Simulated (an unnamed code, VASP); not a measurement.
## Two plane-wave programs on Zr3Cd2

INCAR

```
ALGO = Fast
EDIFF = 1E-7
ENCUT = 520
GGA = PE
ISIF = 2
ISMEAR = 0
LASPH = T
LCHARG = F
LREAL = F
LWAVE = F
NBANDS = 38
NELM = 100
PREC = Accurate
SIGMA = 0.1
```

The input KPOINTS:

```
k-points
0
Gamma
  8 6 6
```

POSCAR

```
Zr3Cd2
1.0
    5.2117885728      0.0000000000      0.0000000000
    0.0000000000      5.5945692196      0.0000000000
    0.0839405213      0.0000000000      5.5960347513
Zr Cd
3 2
Direct
    0.0000000000      0.0000000000      0.5000000000
    0.0000000000      0.5000000000      0.0000000000
    0.0000000000      0.0000000000      0.0000000000
    0.5000000000      0.5000000000      0.5000000000
    0.0000000000      0.5000000000      0.5000000000
```

Input for the unnamed code:

```yaml
crystal:
  lattice:
    - [5.2117885728, 0.0, 0.0]
    - [0.0, 5.5945692196, 0.0]
    - [0.0839405213, 0.0, 5.5960347513]
  atoms:
    - { symbol: Zr, position: [0.0, 0.0, 0.5] }
    - { symbol: Zr, position: [0.0, 0.5, 0.0] }
    - { symbol: Zr, position: [0.0, 0.0, 0.0] }
    - { symbol: Cd, position: [0.5, 0.5, 0.5] }
    - { symbol: Cd, position: [0.0, 0.5, 0.5] }
basis:
  ecutwfc: 420
kpoints:
  mp_grid: { grid: [8, 6, 6] }
hamiltonian:
  xc: pbe
scf:
  occupations: { method: gaussian, width: 0.1 }
output:
  forces: true
  stress: true
  eigenvalues: true
```

Change from the starting cell: shear of c along a, cell held, atoms relaxed: +1.5 %.

Alike in both runs: task single point; functional PBE; k mesh 8 × 6 × 6; occupations gaussian, width 0.1 eV; no spin polarisation.

|  | VASP | unnamed code |
| --- | --- | --- |
| version | VASP 6.6.1 | unnamed code |
| potentials or method | VASP PAW PBE potentials, release 64 (Zr_sv, Cd) | scalar-relativistic, plane waves, PAW |
| plane-wave cutoff (eV) | 520 | 420 |
| valence electrons in the cell | 60 | 76 |

The unnamed code gave:

* gap on the k mesh at the Fermi level (eV): none
* pressure (GPa): 0.0
* traceless stress, the component that is largest in VASP (GPa): 0.14

Task: What did VASP give for the same quantities?

Result: gap on the k mesh at the Fermi level (eV): none; pressure (GPa): 0.2; traceless stress, the component that is largest in VASP (GPa): 0.14.

A gap of «none» marks a metal or a gap that the smearing closes. VASP's potentials hold 60 valence electrons a cell and the unnamed code's 76, so a difference there can come from the potentials and not from the codes.
